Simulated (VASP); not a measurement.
# Zn in VASP: a series of runs, part 2 of 2

VASP 6.6.1.

### Step 3. Relaxation of cell and atoms, PBEsol

File INCAR:

```
SYSTEM = Zn
PREC = Accurate
ENCUT = 600
EDIFF = 1E-6
ISMEAR = 0
SIGMA = 0.1
LREAL = .False.
LASPH = .True.
NELM = 60
ALGO = Fast
ISIF = 3
LWAVE = .False.
LCHARG = .False.
GGA = PS
IBRION = 2
NSW = 100
EDIFFG = -0.01
```

File KPOINTS:

```
regular mesh
0
Gamma
  24 24 24
  0 0 0
```

File POSCAR:

```
Zn
1.0
    1.4831705350      0.8563089077      1.9152613313
   -1.4831705350      0.8563089077      1.9152613313
    0.0000000000     -1.7126178152      1.9152613313
Zn
1
Direct
    0.0000000000      0.0000000000      0.0000000000
```

Potentials or basis: VASP PAW PBE potentials, release 64 (Zn).

The run is started by

```console
$ cat potpaw_PBE.64/Zn/POTCAR > POTCAR
$ mpirun -np 1 vasp_std > vasp.out
```

It took 23 min on 1 thread of Intel Xeon 8259CL, shared host; peak memory 0.41 GiB.

It converged, with:

- Free energy: -1.5611 eV
- Relaxed volume: 14.21 Å³/atom
- Relaxed cell: a = 2.712 Å, b = 2.712 Å, c = 2.712 Å, α = 60.34°, β = 60.34°, γ = 60.34°
- Space group after relaxing (to 0.1 Å): Fm-3m (No. 225)
- Energy gained by relaxing: 73.8 meV/atom
- Ionic steps: 12
- Pressure after relaxing: 0.0 GPa
- Band gap on the k mesh: zero (bands 6 and 7 overlap by 3.57 eV)

Step by step:
| step | energy change (eV) | largest force (eV/Å) | pressure (GPa) | volume (Å³) |
| --- | --- | --- | --- | --- |
| 1 | 0.0000 | 0.0000 | 2.34 | 14.59 |
| 2 | -0.0398 | 0.0000 | -0.77 | 15.03 |
| 3 | -0.0486 | 0.0000 | -3.93 | 15.44 |
| 4 | -0.0492 | 0.0000 | -4.65 | 15.37 |
| 5 | -0.0706 | 0.0000 | -1.43 | 14.55 |
| 6 | -0.0733 | 0.0000 | 1.05 | 14.11 |
| 7 | -0.0733 | 0.0000 | 0.38 | 14.21 |
| 8 | -0.0735 | 0.0000 | 0.03 | 14.24 |
| 9 | -0.0737 | 0.0000 | -0.31 | 14.31 |
| 10 | -0.0738 | 0.0000 | -0.38 | 14.26 |
| 11 | -0.0738 | 0.0000 | -1.03 | 14.24 |
| 12 | -0.0738 | 0.0000 | -0.04 | 14.21 |

Final structure:
```
Zn
1.0
     1.36278    0.78680    2.20827
    -1.36278    0.78680    2.20827
     0.00000   -1.57360    2.20827
Zn
1
Direct
  0.00000 0.00000 0.00000
```

Levels at points of the mesh, in eV from the Fermi level:
```tsv
k point	band 3	band 4	band 5	band 6	band 7	band 8	band 9	band 10
(0.00, 0.00, 0.00)	-7.75	-7.72	-7.31	-7.31	19.09	19.09	19.26	19.62
(0.50, 0.00, 0.00)	-7.73	-6.99	-6.98	-3.19	-1.28	16.03	16.14	17.97
(0.50, 0.50, 0.00)	-7.00	-6.91	-6.91	-1.15	2.00	8.66	8.88	12.54
(0.50, 0.50, 0.50)	-7.75	-6.98	-6.98	-3.12	-1.13	15.89	15.89	17.82
```

Caveat: the PAW data sets were made with another functional, which shifts forces and pressure a little.

### Step 4. Single point, PBEsol

This run uses another cell than the first one, of 14.14 Å³/atom.

File INCAR:

```
PREC = Accurate
ENCUT = 520
EDIFF = 1E-6
ISMEAR = 0
SIGMA = 0.1
LREAL = F
LASPH = T
NELM = 60
ALGO = Fast
ISIF = 2
LWAVE = F
LCHARG = T
GGA = PS
LELF = T
LVHAR = T
NBANDS = 25
```

File KPOINTS:

```
regular mesh
0
Gamma
  20 20 8
```

File POSCAR:

```
Zn
1.0
    2.2699579758     -1.3144555746      0.0196078865
    2.2699579758      1.3144555746      0.0196078865
   -1.5346547965      0.0000000000      7.0941811631
Zn
3
Direct
    0.0000000000      0.0000000000      0.0000000000
    0.2208759260      0.2208759260      0.6654579836
    0.7791240740      0.7791240740      0.3345420164
```

Potentials or basis: VASP PAW PBE potentials, release 64 (Zn).

The run is started by

```console
$ cat potpaw_PBE.64/Zn/POTCAR > POTCAR
$ mpirun -np 1 vasp_std > vasp.out
```

OUTCAR:

```text
PREC = Accurate
   ENCUT = 520
   EDIFF = 1E-6
   ISMEAR = 0
   LREAL = F
   LASPH = T
   NELM = 60
   ISIF = 2
   GGA = PS

 ion  position               nearest neighbor table
   1  0.000  0.000  0.000-   2 2.81   3 2.81   3 2.83   3 2.83   2 2.83   2 2.83
   2  0.221  0.221  0.665-   3 2.80   3 2.80   3 2.80   1 2.81   1 2.83   1 2.83
   3  0.779  0.779  0.335-   2 2.80   2 2.80   2 2.80   1 2.81   1 2.83   1 2.83

  LATTYP: Found a base centered monoclinic cell.
 ALAT       =     4.5400853213
 B/A-ratio  =     0.5790444371
[... 868 lines left out ...]

  FORCE on cell =-STRESS in cart. coord.  units (eV):
  Direction    XX          YY          ZZ          XY          YZ          ZX
  --------------------------------------------------------------------------------------
  -------------------------------------------------------------------------------------
  Total        0.1091176      0.0991129      0.0397413      0.0000000      0.0000000      0.0075691
  in kB        4.1219127      3.7439834      1.5012243      0.0000000      0.0000000      0.2859217
  external PRESSURE =       3.1223735 kB  Pullay stress =       0.0000000 kB

 VOLUME and BASIS-vectors are now :
 -----------------------------------------------------------------------------
  energy-cutoff  :      520.00
  volume of cell :       42.41
      direct lattice vectors                 reciprocal lattice vectors
     2.269957976 -1.314455575  0.019607887     0.219857564 -0.380385621  0.047560875
     2.269957976  1.314455575  0.019607887     0.219857564  0.380385621  0.047560875
    -1.534654796  0.000000000  7.094181163    -0.001215346  0.000000000  0.140697685

 POSITION                                       TOTAL-FORCE (eV/Angst)
 -----------------------------------------------------------------------------------
      0.00000      0.00000      0.00000         0.000000      0.000000      0.000000
     -0.01849      0.00000      4.72954         0.000247      0.000000      0.003897
      3.02375      0.00000      2.40386        -0.000247      0.000000     -0.003897
 -----------------------------------------------------------------------------------
    total drift:                               -0.000000      0.000000      0.000000

  FREE ENERGIE OF THE ION-ELECTRON SYSTEM (eV)
  ---------------------------------------------------
  free  energy   TOTEN  =        -4.7311356180 eV

  energy  without entropy=       -4.7275489232  energy(sigma->0) =       -4.72934227
```

OSZICAR:

```text
N       E                     dE             d eps       ncg     rms          rms(c)
DAV:   1     0.192976068741E+03    0.19298E+03   -0.18271E+04 44032   0.235E+03
DAV:   2     0.483381454945E+01   -0.18814E+03   -0.18196E+03 42762   0.358E+02
DAV:   3    -0.514667373976E+01   -0.99805E+01   -0.99110E+01 47241   0.951E+01
DAV:   4    -0.523105848682E+01   -0.84385E-01   -0.84338E-01 48974   0.920E+00
DAV:   5    -0.523117627676E+01   -0.11779E-03   -0.11779E-03 48636   0.294E-01    0.592E+00
RMM:   6    -0.476564084469E+01    0.46554E+00   -0.20685E+00 47840   0.158E+01    0.433E+00
RMM:   7    -0.474398715818E+01    0.21654E-01   -0.65424E-02 49088   0.340E+00    0.221E+00
RMM:   8    -0.473133497973E+01    0.12652E-01   -0.11031E-02 47435   0.723E-01    0.187E-01
RMM:   9    -0.473113892614E+01    0.19605E-03   -0.25453E-03 50502   0.673E-01    0.787E-02
RMM:  10    -0.473113931678E+01   -0.39064E-06   -0.12311E-04 50026   0.971E-02    0.315E-02
RMM:  11    -0.473113523348E+01    0.40833E-05   -0.19952E-05 49904   0.403E-02    0.493E-03
RMM:  12    -0.473113561801E+01   -0.38453E-06   -0.21467E-06 32810   0.150E-02
   1 F= -.47311356E+01 E0= -.47293423E+01  d E =-.358669E-02
```

Run time: 12 min. Hardware: 1 thread of Intel Xeon Platinum 8259CL at 2.50GHz (Skylake/Cascade Lake), shared host; peak memory 0.7 GiB.

What came out:

| Quantity | Value |
| --- | --- |
| Free energy | -4.7311 eV |
| Pressure | 0.3 GPa |
| Largest force | 0.004 eV/Å |
| Band gap on the k mesh | zero (bands 18 and 19 overlap by 4.20 eV) |

Forces in eV/Å, atoms in the order of the input:
```
Zn   0.000  0.000  0.000
Zn   0.000  0.000  0.004
Zn   0.000  0.000 -0.004
```

Caveat: the PAW data sets were made with another functional, which shifts forces and pressure a little.

### Step 5. Overview

```tsv
task	cell	k mesh	cutoff (eV)	gap on the mesh (eV)	pressure (GPa)
single point	a = 7.534 Å, angles 19.8°, 3 atoms, atomic positions A	21 × 21 × 21	520	none	0.2
relaxation of cell and atoms	relaxed from a = 2.569 Å, angles 70.5°, 1 atom, atomic positions B	24 × 24 × 24	600	none	0.0
single point	a = 2.623, b = 2.623, c = 7.258 Å, angles 100.1, 100.1, 60.1°, 3 atoms, atomic positions C	20 × 20 × 8	520	none	0.3
```

Alike in all rows: level PBEsol; potentials or basis VASP PAW PBE potentials, release 64 (Zn); no spin polarisation; smearing gaussian 0.1 eV.

Caveats: the PAW data sets were made with another functional, which shifts forces and pressure a little.

Absolute energies hang on the potentials; compare differences alone.
